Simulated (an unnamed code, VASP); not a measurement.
**One calculation of CsCl, two programs**

```
Cs Cl
1.0
     0.00000    3.23055    3.23055
     3.23055    0.00000    3.23055
     3.23055    3.23055    0.00000
Cs Cl
1 1
Cartesian
  0.0000 0.0000 0.0000
  3.2306 3.2306 3.2306
```

Alike in both runs: task single point; functional PBE; k mesh 6 × 6 × 6; occupations gaussian, width 0.02 eV; no spin polarisation.

|  | VASP | unnamed code |
| --- | --- | --- |
| version | VASP 6.6.1 | unnamed code |
| potentials or method | VASP PAW PBE potentials, release 64 (Cs_sv, Cl), cutoff 500 eV | scalar-relativistic, plane waves, PAW |
| valence electrons in the cell | 16 | 16 |

```tsv
	VASP	unnamed code	unnamed code less VASP
gap on the k mesh at the Fermi level (eV)	4.89	4.90	+0.006
least direct gap on the mesh (eV)	4.89	4.90	+0.006
pressure (GPa)	6.8	6.7	-0.07
```

Neither program's run includes spin-orbit coupling.

Time and hardware:

|  | VASP | unnamed code |
| --- | --- | --- |
| wall time | not given | 2.9 s |
| run on | 1 core | 1 thread |
| processor | Intel Xeon Platinum 8488C (Sapphire Rapids) | not recorded |
| launch command | `mpirun -np 1 vasp_std > vasp.out` | `dft run input.yaml --threads 1 --pin off --max-ram 1331MiB --backend cpu --events-out ev --progress --plain --runs-dir out` |

Each time is that of a single run on a shared host, so it is rough. A run may also have computed things that aren't shown. The unnamed code was a development build. These times show the scale of the cost.
